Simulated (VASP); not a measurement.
# FeNi3 (Pm-3m) in VASP: notebook, part 2 of 2

VASP 6.6.1. Earlier steps stand in the parts before.

**5. Single point, PBE (10.70 Å³/atom)**

This run uses another cell than the first one, of 10.70 Å³/atom.

Input file INCAR:

```
SYSTEM = FeNi3
  PREC = Accurate
  ENCUT = 520
  EDIFF = 1E-7
  ISMEAR = 0
  SIGMA = 0.05
  LREAL = .FALSE.
  LASPH = .TRUE.
  NELM = 100
  ALGO = Fast
  ISIF = 2
  LWAVE = .FALSE.
  LCHARG = .FALSE.
  GGA = PE
  NBANDS = 27
```

Input file KPOINTS:

```
Automatic mesh
0
G
  12 12 12
  0 0 0
```

Input file POSCAR:

```
FeNi3
1.0
    3.4974250445      0.0000000000      0.0000000000
    0.0000000000      3.4974250445      0.0000000000
    0.0000000000      0.0000000000      3.4974250445
Fe Ni
1 3
Direct
    0.0000000000      0.0000000000      0.0000000000
    0.0000000000      0.5000000000      0.5000000000
    0.5000000000      0.0000000000      0.5000000000
    0.5000000000      0.5000000000      0.0000000000
```

Potentials or basis: VASP PAW PBE potentials, release 64 (Fe, Ni).

Started as:

```sh
$ cat potpaw_PBE.64/Fe/POTCAR potpaw_PBE.64/Ni/POTCAR > POTCAR
$ mpirun -np 1 vasp_std > vasp.out
```

OUTCAR:

```text
SYSTEM = FeNi3
   PREC = Accurate
   ENCUT = 520
   EDIFF = 1E-7
   ISMEAR = 0
   LREAL = .FALSE.
   LASPH = .TRUE.
   NELM = 100
   ISIF = 2
   GGA = PE

 ion  position               nearest neighbor table
   1  0.000  0.000  0.000-   2 2.47   3 2.47   4 2.47   2 2.47   3 2.47   2 2.47   4 2.47   2 2.47
                             3 2.47   4 2.47   3 2.47   4 2.47
   2  0.000  0.500  0.500-   1 2.47   3 2.47   4 2.47   1 2.47   4 2.47   1 2.47   3 2.47   1 2.47
                             3 2.47   4 2.47   4 2.47   3 2.47
   3  0.500  0.000  0.500-   1 2.47   2 2.47   4 2.47   1 2.47   4 2.47   2 2.47   4 2.47   4 2.47
                             1 2.47   2 2.47   1 2.47   2 2.47
   4  0.500  0.500  0.000-   1 2.47   2 2.47   3 2.47   2 2.47   3 2.47   1 2.47   3 2.47   3 2.47
                             1 2.47   2 2.47   2 2.47   1 2.47

  LATTYP: Found a simple cubic cell.
 ALAT       =     3.4974250445

  Lattice vectors:

 A1 = (   3.4974250445,   0.0000000000,   0.0000000000)
 A2 = (   0.0000000000,   3.4974250445,   0.0000000000)
 A3 = (   0.0000000000,   0.0000000000,   3.4974250445)

Analysis of symmetry for initial positions (statically):
=====================================================================
 Subroutine PRICEL returns:
 Original cell was already a primitive cell.

 Routine SETGRP: Setting up the symmetry group for a
 simple cubic supercell.

 Subroutine GETGRP returns: Found 48 space group operations
 (whereof 48 operations were pure point group operations)
 out of a pool of 48 trial point group operations.

The static configuration has the point symmetry O_h .

Analysis of symmetry for dynamics (positions and initial velocities):
=====================================================================
 Subroutine PRICEL returns:
 Original cell was already a primitive cell.

 Routine SETGRP: Setting up the symmetry group for a
 simple cubic supercell.

 Subroutine GETGRP returns: Found 48 space group operations
 (whereof 48 operations were pure point group operations)
 out of a pool of 48 trial point group operations.

[... 126 lines left out ...]
  Fermi-wavevector in a.u.,A,eV,Ry     =   1.573696  2.973855 33.695105  2.476520
  Thomas-Fermi vector in A             =   2.674942
   LORBIT       =      0    0 simple, 1 ext, 2 COOP (PROOUT), +10 PAW based schemes
   GGA     = PE    functional components
   LHFCALC =     F    Hartree Fock is set to
   AEXX    =    0.0000 exact exchange contribution
   IVDW    =     0    specifies the selected vdW correction
   LEPSILON=     F    determine dielectric tensor
   LRPA    =     F    only Hartree local field effects (RPA)
 non-spin polarized calculation
 RMM-DIIS sequential band-by-band and
 Gauss-broadening in eV      SIGMA  =   0.05
  energy-cutoff  :      520.00
  volume of cell :       42.78
 maximum number of plane-waves:      1189
 NGX is ok and might be reduce to    28
   NGX = 13   NGY = 13   NGZ = 13

 number of electron      37.9999985 magnetization

 Free energy of the ion-electron system (eV)
  ---------------------------------------------------
  ext. energy  EPLUGINS =         0.00000000
  ---------------------------------------------------
  free energy    TOTEN  =       -23.95962174 eV

  energy without entropy =      -23.94627425  energy(sigma->0) =      -23.95294800

 E-fermi :   8.7697     XC(G=0): -13.3969

 val. band max:        8.7687624910   @ k =   0.3333   0.0833   0.0000
 cond. band min:       8.7725913434   @ k =   0.3333   0.3333   0.0000
 fundamental gap:      0.0038288524
 Fermi energy:         8.7697342859

 k-point     1 :       0.0000    0.0000    0.0000
  band No.  band energies     occupation
      1      -0.2226      2.00000
      2       4.1583      2.00000
      3       4.1583      2.00000
      4       4.2729      2.00000
      5       4.8223      2.00000
      6       4.8223      2.00000
[... 709 lines left out ...]
     26      20.1315      0.00000
     27      20.3136      0.00000

 [... further k-points ...]

------------------------ aborting loop because EDIFF is reached ----------------------------------------

  FORCE on cell =-STRESS in cart. coord.  units (eV):
  Direction    XX          YY          ZZ          XY          YZ          ZX
  --------------------------------------------------------------------------------------
  -------------------------------------------------------------------------------------
  Total       -0.0328271     -0.0328271     -0.0328271      0.0000000      0.0000000      0.0000000
  in kB       -1.2294131     -1.2294131     -1.2294131      0.0000000      0.0000000      0.0000000
  external PRESSURE =      -1.2294131 kB  Pullay stress =       0.0000000 kB

 VOLUME and BASIS-vectors are now :
 -----------------------------------------------------------------------------
  energy-cutoff  :      520.00
  volume of cell :       42.78
      direct lattice vectors                 reciprocal lattice vectors
     3.497425044  0.000000000  0.000000000     0.285924641  0.000000000  0.000000000
     0.000000000  3.497425044  0.000000000     0.000000000  0.285924641  0.000000000
     0.000000000  0.000000000  3.497425044     0.000000000  0.000000000  0.285924641

 POSITION                                       TOTAL-FORCE (eV/Angst)
 -----------------------------------------------------------------------------------
      0.00000      0.00000      0.00000         0.000000      0.000000      0.000000
      0.00000      1.74871      1.74871         0.000000      0.000000      0.000000
      1.74871      0.00000      1.74871         0.000000      0.000000      0.000000
      1.74871      1.74871      0.00000         0.000000      0.000000      0.000000
 -----------------------------------------------------------------------------------
    total drift:                                0.000000      0.000000      0.000000

  FREE ENERGIE OF THE ION-ELECTRON SYSTEM (eV)
  ---------------------------------------------------
  free  energy   TOTEN  =       -23.9596217379 eV

  energy  without entropy=      -23.9462742522  energy(sigma->0) =      -23.95294800
```

It took 3.1 min on 1 thread of Intel Xeon 8259CL, shared host; peak memory 0.22 GiB.

What came out:

* Free energy: -23.9596 eV
* Pressure: -0.1 GPa
* Band gap on the k mesh: zero (bands 19 and 20 overlap by 1.09 eV)

Caveat: the run has no spin polarisation.

**6. The runs side by side**

```tsv
cell	gap on the mesh (eV)	pressure (GPa)
a = 3.450 Å, 4 atoms	none	9.6
a = 3.474 Å, 4 atoms	none	4.4
a = 3.479 Å, 4 atoms	none	3.5
a = 3.497 Å, 4 atoms	none	-0.1
```

Alike in all rows: task single point; level PBE; potentials or basis VASP PAW PBE potentials, release 64 (Fe, Ni); no spin polarisation; k mesh 12 × 12 × 12; cutoff (eV) 520; smearing gaussian 0.05 eV.

Caveats: the run has no spin polarisation; the cell stands under pressure (at least some runs).

Total energies depend on the potentials used, so only differences within one code and one set of settings carry meaning.
